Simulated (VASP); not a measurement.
# Al2O3 (P2_1/c) in VASP: electric field gradients with r2SCAN

Aim: the electric field gradients of Al2O3 with r2SCAN.

Everything below comes from runs of VASP 6.6.1. Logs are shortened: lines on timing, memory, paths and dates and some standing lists are left out, and cuts for length are marked.

## Step 1: The cell of the first run

It takes space group P2_1/c (No. 14, monoclinic). Conventional cell: a = 3.157 Å, b = 12.017 Å, c = 5.203 Å, α = 90.00°, β = 105.55°, γ = 90.00°. Within 2.4 Å of Al (site symmetry 1) lie 5 O at 1.80 to 2.05 Å. Within 2.4 Å of Al (site symmetry 1) lie 5 O at 1.80 to 1.98 Å. O (site symmetry 1) has 3 Al at 1.80 to 1.83 Å within 2.4 Å. Within 2.4 Å of O (site symmetry 1) lie 3 Al at 1.82 to 1.86 Å. Within 2.4 Å of O (site symmetry 1) lie 4 Al at 1.81 to 2.05 Å.

## Step 2: Electric field gradients, r2SCAN

Contents of POSCAR:

```
Al2O3
1.0
    3.1569519992      0.0000000000      0.0000000000
    0.0000000000     12.0166570100      0.0000000000
   -1.3950799349      0.0000000000      5.0120095946
Al O
8 12
Direct
    0.5802465300      0.8342206100      0.1580589700
    0.8189396900      0.5667866500      0.1780683200
    0.1810603100      0.0667866500      0.3219316800
    0.4197534700      0.3342206100      0.3419410300
    0.5802465300      0.6657793900      0.6580589700
    0.8189396900      0.9332133500      0.6780683200
    0.1810603100      0.4332133500      0.8219316800
    0.4197534700      0.1657793900      0.8419410300
    0.0183460200      0.8737524300      0.0060725300
    0.5963683400      0.6944494300      0.0056646200
    0.6731150300      0.9920651300      0.3098719500
    0.3268849700      0.4920651300      0.1901280500
    0.9816539800      0.3737524300      0.4939274700
    0.4036316600      0.1944494300      0.4943353800
    0.5963683400      0.8055505700      0.5056646200
    0.0183460200      0.6262475700      0.5060725300
    0.6731150300      0.5079348700      0.8098719500
    0.3268849700      0.0079348700      0.6901280500
    0.4036316600      0.3055505700      0.9943353800
    0.9816539800      0.1262475700      0.9939274700
```

Contents of INCAR.step1:

```
SYSTEM = Al2O3
  ALGO = Normal
  EDIFF = 1E-4
  ENCUT = 520
  GGA = PE
  ISMEAR = -1
  LASPH = .True.
  LCHARG = .False.
  LREAL = Auto
  LWAVE = .True.
  NBANDS = 64
  NELM = 100
  PREC = Accurate
  SIGMA = 0.02
```

Contents of INCAR.step2:

```
SYSTEM = Al2O3
  ALGO = Normal
  EDIFF = 1E-8
  ENCUT = 520
  ISIF = 2
  ISMEAR = -1
  ISTART = 1
  LASPH = .True.
  LCHARG = .False.
  LEFG = .True.
  LMIXTAU = .True.
  LREAL = Auto
  LWAVE = .False.
  METAGGA = R2SCAN
  NBANDS = 64
  NELM = 100
  PREC = Accurate
  SIGMA = 0.02
```

Contents of KPOINTS:

```
k-points
0
Gamma
  8 2 5
  0 0 0
```

Potentials or basis: VASP PAW PBE potentials, release 64 (Al, O).

On the command line:

```
$ cat potpaw_PBE.64/Al/POTCAR potpaw_PBE.64/O/POTCAR > POTCAR
$ cp INCAR.step1 INCAR
$ mpirun -np 1 vasp_std > vasp.out
$ cp INCAR.step2 INCAR
$ mpirun -np 1 vasp_std > vasp.out
```

OUTCAR:

```text
SYSTEM = Al2O3
   EDIFF = 1E-8
   ENCUT = 520
   ISIF = 2
   ISMEAR = -1
   ISTART = 1
   LASPH = .True.
   LREAL = Auto
   METAGGA = R2SCAN
   NELM = 100
   PREC = Accurate

 ion  position               nearest neighbor table
   1  0.580  0.834  0.158-   9 1.80  15 1.83   9 1.83  10 1.86  11 2.05   6 2.87   6 3.04   6 3.20
                             3 3.27   5 3.30   5 3.30   2 3.30   3 3.36
   2  0.819  0.567  0.178-  16 1.80  12 1.81  10 1.82  12 1.82  17 1.98   7 2.84   5 2.87   7 2.91
                             5 3.04   5 3.20   4 3.27   1 3.30   4 3.36
   3  0.181  0.067  0.322-  20 1.80  11 1.81  14 1.82  11 1.82  18 1.98   6 2.84   8 2.87   6 2.91
                             8 3.04   8 3.20   1 3.27   4 3.30   1 3.36
   4  0.420  0.334  0.342-  13 1.80  19 1.83  13 1.83  14 1.86  12 2.05   7 2.87   7 3.04   7 3.20
                             2 3.27   8 3.30   8 3.30   3 3.30   2 3.36
   5  0.580  0.666  0.658-  16 1.80  10 1.83  16 1.83  15 1.86  17 2.05   2 2.87   2 3.04   2 3.20
                             7 3.27   1 3.30   1 3.30   6 3.30   7 3.36
   6  0.819  0.933  0.678-   9 1.80  18 1.81  15 1.82  18 1.82  11 1.98   3 2.84   1 2.87   3 2.91
                             1 3.04   1 3.20   8 3.27   5 3.30   8 3.36
   7  0.181  0.433  0.822-  13 1.80  17 1.81  19 1.82  17 1.82  12 1.98   2 2.84   4 2.87   2 2.91
                             4 3.04   4 3.20   5 3.27   8 3.30   5 3.36
   8  0.420  0.166  0.842-  20 1.80  14 1.83  20 1.83  19 1.86  18 2.05   3 2.87   3 3.04   3 3.20
                             6 3.27   4 3.30   4 3.30   7 3.30   6 3.36
   9  0.018  0.874  0.006-   6 1.80   1 1.80   1 1.83
  10  0.596  0.694  0.006-   2 1.82   5 1.83   1 1.86
  11  0.673  0.992  0.310-   3 1.81   3 1.82   6 1.98   1 2.05
  12  0.327  0.492  0.190-   2 1.81   2 1.82   7 1.98   4 2.05
  13  0.982  0.374  0.494-   7 1.80   4 1.80   4 1.83
  14  0.404  0.194  0.494-   3 1.82   8 1.83   4 1.86
  15  0.596  0.806  0.506-   6 1.82   1 1.83   5 1.86
  16  0.018  0.626  0.506-   2 1.80   5 1.80   5 1.83
  17  0.673  0.508  0.810-   7 1.81   7 1.82   2 1.98   5 2.05
  18  0.327  0.008  0.690-   6 1.81   6 1.82   3 1.98   8 2.05
  19  0.404  0.306  0.994-   7 1.82   4 1.83   8 1.86
  20  0.982  0.126  0.994-   3 1.80   8 1.80   8 1.83

  LATTYP: Found a simple monoclinic cell.
 ALAT       =     3.1569519992
 B/A-ratio  =     3.8064110614
 C/A-ratio  =     1.6479649739
 COS(beta)  =    -0.2681532944

  Lattice vectors:

 A1 = (   3.1569519992,   0.0000000000,   0.0000000000)
 A2 = (   0.0000000000,  12.0166570100,   0.0000000000)
 A3 = (  -1.3950799349,   0.0000000000,   5.0120095946)

Analysis of symmetry for initial positions (statically):
=====================================================================
 Subroutine PRICEL returns:
 Original cell was already a primitive cell.

 Routine SETGRP: Setting up the symmetry group for a
 simple monoclinic supercell.

 Subroutine GETGRP returns: Found  4 space group operations
 (whereof  2 operations were pure point group operations)
 out of a pool of  4 trial point group operations.

The static configuration has the point symmetry S_2 .
 The point group associated with its full space group is C_2h.

Analysis of symmetry for dynamics (positions and initial velocities):
=====================================================================
 Subroutine PRICEL returns:
 Original cell was already a primitive cell.

 Routine SETGRP: Setting up the symmetry group for a
 simple monoclinic supercell.

 Subroutine GETGRP returns: Found  4 space group operations
 (whereof  2 operations were pure point group operations)
 out of a pool of  4 trial point group operations.

The dynamic configuration has the point symmetry S_2 .
 The point group associated with its full space group is C_2h.

 Subroutine INISYM returns: Found  4 space group operations
 (whereof  2 operations are pure point group operations),
 and found     1 'primitive' translations

----------------------------------------------------------------------------------------

                                     Primitive cell

  volume of cell :     190.1356

  direct lattice vectors                    reciprocal lattice vectors
[... 133 lines left out ...]
   PSTRESS=    0.0 pullay stress
   NELECT =      96.0000    total number of electrons
   NUPDOWN=      -1.0000    fix difference up-down
   EMIN   =  10.00;   EMAX   =-10.00  energy-range for DOS
   EFERMI =   0.00;   METHOD = LEGACY
   ISMEAR =    -1;   SIGMA  =   0.02  broadening in eV -4-tet -1-fermi 0-gaus
   EFERMI_NEDOS =   21; number of points for ismear=-14 and -15
   IALGO  =     38    algorithm
   IMIX   =      4    mixing-type and parameters
     AMIX     =   0.40;   BMIX     =  1.00
     AMIX_MAG =   1.60;   BMIX_MAG =  1.00
  volume/ion in A,a.u.               =       9.51        64.15
  Fermi-wavevector in a.u.,A,eV,Ry     =   1.303599  2.463445 23.121342  1.699371
  Thomas-Fermi vector in A             =   2.434591
   LORBIT       =      0    0 simple, 1 ext, 2 COOP (PROOUT), +10 PAW based schemes
   METAGGA = R2SCAN    functional components
   LHFCALC =     F    Hartree Fock is set to
   AEXX    =    0.0000 exact exchange contribution
   IVDW    =     0    specifies the selected vdW correction
   LEPSILON=     F    determine dielectric tensor
   LRPA    =     F    only Hartree local field effects (RPA)
 non-spin polarized calculation
  energy-cutoff  :      520.00
  volume of cell :      190.14
 maximum number of plane-waves:      5146
   NGX = 11   NGY = 45   NGZ = 19

 number of electron      96.0000010 magnetization

 Free energy of the ion-electron system (eV)
  ---------------------------------------------------
  ext. energy  EPLUGINS =         0.00000000
  ---------------------------------------------------
  free energy    TOTEN  =      -190.65344006 eV

  energy without entropy =     -190.65344006  energy(sigma->0) =     -190.65344006

 E-fermi :   5.3977     XC(G=0): -11.5130

 val. band max:        4.9106450213   @ k =   0.0000   0.0000   0.0000
 cond. band min:      10.1217140761   @ k =   0.0000   0.0000   0.0000
 fundamental gap:      5.2110690548
 Fermi energy:         5.3976935606

 k-point     1 :       0.0000    0.0000    0.0000
  band No.  band energies     occupation
      1     -15.3253      2.00000
      2     -15.1224      2.00000
      3     -14.2981      2.00000
      4     -13.5917      2.00000
      5     -13.5160      2.00000
      6     -13.3497      2.00000
[... 1501 lines left out ...]
     59      16.4158      0.00000
     60      16.4158      0.00000

 [... further k-points ...]

 [bands above 60 left out]

------------------------ aborting loop because EDIFF is reached ----------------------------------------

  FORCE on cell =-STRESS in cart. coord.  units (eV):
  Direction    XX          YY          ZZ          XY          YZ          ZX
  --------------------------------------------------------------------------------------
  -------------------------------------------------------------------------------------
  Total        0.4215622      0.2568316      0.3441028      0.0000000      0.0000000      0.0139380
  in kB        3.5522928      2.1641907      2.8995808      0.0000000      0.0000000      0.1174486
  external PRESSURE =       2.8720214 kB  Pullay stress =       0.0000000 kB

 VOLUME and BASIS-vectors are now :
 -----------------------------------------------------------------------------
  energy-cutoff  :      520.00
  volume of cell :      190.14
      direct lattice vectors                 reciprocal lattice vectors
     3.156951999  0.000000000  0.000000000     0.316761231  0.000000000  0.088169671
     0.000000000 12.016657010  0.000000000     0.000000000  0.083217820  0.000000000
    -1.395079935  0.000000000  5.012009595     0.000000000  0.000000000  0.199520767

 POSITION                                       TOTAL-FORCE (eV/Angst)
 -----------------------------------------------------------------------------------
      1.61131     10.02454      0.79219         0.017393     -0.013895     -0.003215
      2.33693      6.81088      0.89248         0.024453      0.008410      0.001738
      0.12248      0.80255      1.61352        -0.024453      0.008410     -0.001738
      0.84811      4.01621      1.71381        -0.017393     -0.013895      0.003215
      0.91377      8.00044      3.29820         0.017393      0.013895     -0.003215
      1.63939     11.21410      3.39848         0.024453     -0.008410      0.001738
[... 12 lines left out ...]
     -0.11293      3.67170      4.98362         0.015828      0.001090      0.011717
      1.71243      1.51707      4.98157         0.003619     -0.002579      0.019926
 -----------------------------------------------------------------------------------
    total drift:                                0.000000     -0.000000     -0.000000

  FREE ENERGIE OF THE ION-ELECTRON SYSTEM (eV)
  ---------------------------------------------------
  free  energy   TOTEN  =      -190.6534400632 eV

  energy  without entropy=     -190.6534400632  energy(sigma->0) =     -190.65344006

 Electric field gradients (V/A^2)
---------------------------------------------------------------------
 ion       V_xx      V_yy      V_zz      V_xy      V_xz      V_yz
---------------------------------------------------------------------
   1     -10.721    12.274    -1.553     2.902    11.859    -0.487
   2      -4.018     5.031    -1.013     8.517    -9.973    -6.321
   3      -4.018     5.031    -1.013    -8.517    -9.973     6.321
   4     -10.721    12.274    -1.553    -2.902    11.859     0.487
   5     -10.721    12.274    -1.553    -2.902    11.859     0.487
   6      -4.018     5.031    -1.013    -8.517    -9.973     6.321
[... 12 lines left out ...]
  19     -25.083     2.268    22.815   -27.701   -11.909     0.826
  20      39.782   -56.081    16.299   -11.474     0.218   -36.349
---------------------------------------------------------------------

 Electric field gradients after diagonalization (V/A^2)
 (convention: |V_zz| > |V_xx| > |V_yy|)
----------------------------------------------------------------------
 ion       V_xx      V_yy      V_zz     asymmetry (V_yy - V_xx)/ V_zz
----------------------------------------------------------------------
   1      12.748     6.330   -19.079       0.336
   2     -13.024    -3.782    16.806       0.550
   3     -13.024    -3.782    16.806       0.550
   4      12.748     6.330   -19.079       0.336
   5      12.748     6.330   -19.079       0.336
   6     -13.024    -3.782    16.806       0.550
[... 12 lines left out ...]
  19      29.168    14.556   -43.724       0.334
  20      42.639    29.534   -72.173       0.182
----------------------------------------------------------------------

           NMR quadrupolar parameters

 Cq : quadrupolar parameter    Cq=e*Q*V_zz/h
 eta: asymmetry parameters     (V_yy - V_xx)/ V_zz
 Q  : nuclear electric quadrupole moment in mb (millibarn)
----------------------------------------------------------------------
 ion       Cq(MHz)       eta       Q (mb)
----------------------------------------------------------------------
   1      -0.046       0.336       1.000
   2       0.041       0.550       1.000
   3       0.041       0.550       1.000
   4      -0.046       0.336       1.000
   5      -0.046       0.336       1.000
   6       0.041       0.550       1.000
[... 12 lines left out ...]
  19      -0.106       0.334       1.000
  20      -0.175       0.182       1.000
----------------------------------------------------------------------
```

Wall time 16 min (1 thread of Intel Xeon 6975P-C (Granite Rapids), shared host); peak memory 0.49 GiB.

Results:

```
Free energy            : -190.6534 eV
Pressure               : 0.3 GPa
Largest force          : 0.026 eV/Å
Band gap on the k mesh : 5.21 eV, direct
```

Forces in eV/Å, atoms in the order of the input:
```
Al   0.017 -0.014 -0.003
Al   0.024  0.008  0.002
Al  -0.024  0.008 -0.002
Al  -0.017 -0.014  0.003
Al   0.017  0.014 -0.003
Al   0.024 -0.008  0.002
Al  -0.024 -0.008 -0.002
Al  -0.017  0.014  0.003
O   -0.004  0.003 -0.020
O   -0.016 -0.001 -0.012
O   -0.001  0.001 -0.016
O    0.001  0.001  0.016
O    0.004  0.003  0.020
O    0.016 -0.001  0.012
O   -0.016  0.001 -0.012
O   -0.004 -0.003 -0.020
O   -0.001 -0.001 -0.016
O    0.001 -0.001  0.016
O    0.016  0.001  0.012
O    0.004 -0.003  0.020
```

Levels at points of the mesh, in eV from the valence-band top:
| k point | band 44 | band 45 | band 46 | band 47 | band 48 | band 49 | band 50 | band 51 | band 52 | band 53 |
| --- | --- | --- | --- | --- | --- | --- | --- | --- | --- | --- |
| (0.00, 0.00, 0.00) | -0.50 | -0.45 | -0.39 | -0.23 | 0.00 | 5.21 | 6.80 | 7.15 | 8.43 | 8.79 |
| (0.50, 0.00, 0.00) | -1.09 | -0.61 | -0.41 | -0.39 | -0.38 | 8.69 | 8.70 | 8.83 | 9.21 | 9.24 |
| (0.00, 0.50, 0.00) | -0.53 | -0.45 | -0.45 | -0.23 | -0.23 | 5.78 | 5.78 | 8.11 | 8.11 | 8.74 |
| (0.50, 0.50, 0.00) | -1.38 | -0.52 | -0.52 | -0.37 | -0.37 | 8.68 | 8.68 | 8.96 | 8.96 | 9.39 |

Electric field gradients, principal values (V/Å²):
```csv
atom,least,middle,greatest (by size)
1 Al,6.330,12.748,-19.079
2 Al,-3.782,-13.024,16.806
3 Al,-3.782,-13.024,16.806
4 Al,6.330,12.748,-19.079
5 Al,6.330,12.748,-19.079
6 Al,-3.782,-13.024,16.806
7 Al,-3.782,-13.024,16.806
8 Al,6.330,12.748,-19.079
9 O,29.534,42.639,-72.173
10 O,14.556,29.168,-43.724
11 O,12.771,19.888,-32.659
12 O,12.771,19.888,-32.659
13 O,29.534,42.639,-72.173
14 O,14.556,29.168,-43.724
15 O,14.556,29.168,-43.724
16 O,29.534,42.639,-72.173
17 O,12.771,19.888,-32.659
18 O,12.771,19.888,-32.659
19 O,14.556,29.168,-43.724
20 O,29.534,42.639,-72.173
```

Caveat: without QUAD_EFG the Cq values of the log hold for a quadrupole moment of 1 mb, not for the nuclei; the PAW data sets were made with another functional, which shifts forces and pressure a little. r2SCAN opens gaps a little over a GGA but as a rule still falls short of measured ones.
